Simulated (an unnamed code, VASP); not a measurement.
# Two plane-wave programs on Hf3F

```
Hf F
1.0
     0.00000    3.41820    3.41820
     3.41820    0.00000    3.41820
     3.41820    3.41820    0.00000
Hf F
3 1
Direct
  0.25000 0.25000 0.25000
  0.75000 0.75000 0.75000
  0.50000 0.50000 0.50000
  0.00000 0.00000 0.00000
```

Change from the starting cell: species swapped into the Li3Cd type (Fm-3m, No. 225).

Alike in both runs: functional PBE; k mesh 12 × 12 × 12; occupations gaussian, width 0.1 eV; no spin polarisation.

The unnamed code relaxed the structure, and its values are those at the end. VASP's run is a single point on that final structure, the one shown.

|  | VASP | unnamed code |
| --- | --- | --- |
| version | VASP 6.6.1 | unnamed code |
| potentials or method | VASP PAW PBE potentials, release 64 (Hf_pv, F) | scalar-relativistic, plane waves, PAW |
| plane-wave cutoff (eV) | 520 | 420 |
| valence electrons in the cell | 37 | 85 |

VASP gave:

```
gap on the k mesh at the Fermi level (eV) : none
pressure (GPa)                            : -0.4
```

Question: Estimate the unnamed code's values.

Answer: gap on the k mesh at the Fermi level (eV): none; pressure (GPa): 0.0.

A gap of «none» marks a metal or a gap that the smearing closes. VASP's potentials hold 37 valence electrons a cell and the unnamed code's 85, so a difference there can come from the potentials and not from the codes.

Spin-orbit coupling is off throughout.

Cost of the runs:

- unnamed code: 30 s of wall time on 1 thread of an AMD EPYC 7B13 (Zen 3), started by `dft run input.yaml --threads 1 --pin off --max-ram 2560MiB --backend cpu --events-out ev --progress --plain --runs-dir out`.

Each run was timed once on a shared host, so it is rough. The unnamed code's time covers its whole relaxation, of 2 steps. The unnamed code was a development build.
